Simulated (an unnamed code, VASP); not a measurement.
# One calculation of Te, two programs

The input INCAR:

```
SYSTEM = Te
ALGO     = Normal         ! electronic algorithm
EDIFF    = 1E-6           ! SCF threshold, eV
ENCUT    = 500            ! plane-wave cutoff, eV
GGA      = RP             ! functional
GGA_COMPAT= .FALSE.      
ISIF     = 2              ! what is computed and relaxed
ISMEAR   = -1             ! smearing method
LASPH    = .TRUE.         ! aspherical terms in the spheres
LCHARG   = .TRUE.         ! write CHGCAR
LELF     = .TRUE.         ! ELF
LREAL    = .FALSE.        ! projectors in reciprocal space
LVHAR    = .TRUE.       
LWAVE    = .FALSE.        ! write WAVECAR
NBANDS   = 16             ! bands
NELM     = 120            ! most SCF steps
PREC     = Accurate       ! precision mode
SIGMA    = 0.05           ! smearing width, eV
```

File KPOINTS:

```
k-points
0
G
  5 5 5
  0 0 0
```

The input POSCAR:

```
Te
1.0
    6.8012769917      0.0000000000      0.0000000000
   -3.4006384959      5.8900786530      0.0000000000
    0.0000000000      0.0000000000      6.0026247178
Te
3
Direct
    0.1748769752      1.0000000000      0.3333333333
    1.0000000000      0.1748769752      0.6666666667
    0.8251230248      0.8251230248      0.0000000000
```

Input for the unnamed code:

```yaml
crystal:
  lattice:
    - [6.8012769917, 0.0, 0.0]
    - [-3.4006384959, 5.890078653, 0.0]
    - [0.0, 0.0, 6.0026247178]
  atoms:
    - { symbol: Te, position: [0.1748769752, 1.0, 0.3333333333] }
    - { symbol: Te, position: [1.0, 0.1748769752, 0.6666666667] }
    - { symbol: Te, position: [0.8251230248, 0.8251230248, 0.0] }
hamiltonian:
  xc: rpbe
  pseudopotentials:
    kind: paw
    paw:
      Te: "pseudopotentials/Te.paw"
basis:
  ecutwfc: 420
  fft_grid_basis: typed
kpoints:
  mp_grid: { grid: [5, 5, 5], shift: [0, 0, 0] }
magnetization:
  spin_polarized: false
scf:
  occupations: { method: fermi_dirac, width: 0.05 }
output:
  stress: true
```

Alike in both runs: task single point; functional RPBE; k mesh 5 × 5 × 5; occupations fermi-dirac, width 0.05 eV; no spin polarisation.

|  | VASP | unnamed code |
| --- | --- | --- |
| version | VASP 6.6.1 | unnamed code |
| potentials or method | VASP PAW PBE potentials, release 64 (Te) | plane waves (420 eV) with PAW, scalar-relativistic |
| plane-wave cutoff (eV) | 500 | 420 |
| valence electrons in the cell | 18 | 48 |

The unnamed code gave:

```
pressure (GPa)                                                : -1.5
traceless stress, the component that is largest in VASP (GPa) : -0.74
```

Q: What did VASP give for the same quantities?

A: Pressure (GPa): -1.5; traceless stress, the component that is largest in VASP (GPa): -0.75.

VASP's potentials were made for PBE, not for RPBE. With one functional, cell and mesh, what is left measures potentials, basis and numerics. VASP's potentials hold 18 valence electrons a cell and the unnamed code's 48, so a difference there can come from the potentials and not from the codes.

Neither program's run includes spin-orbit coupling.
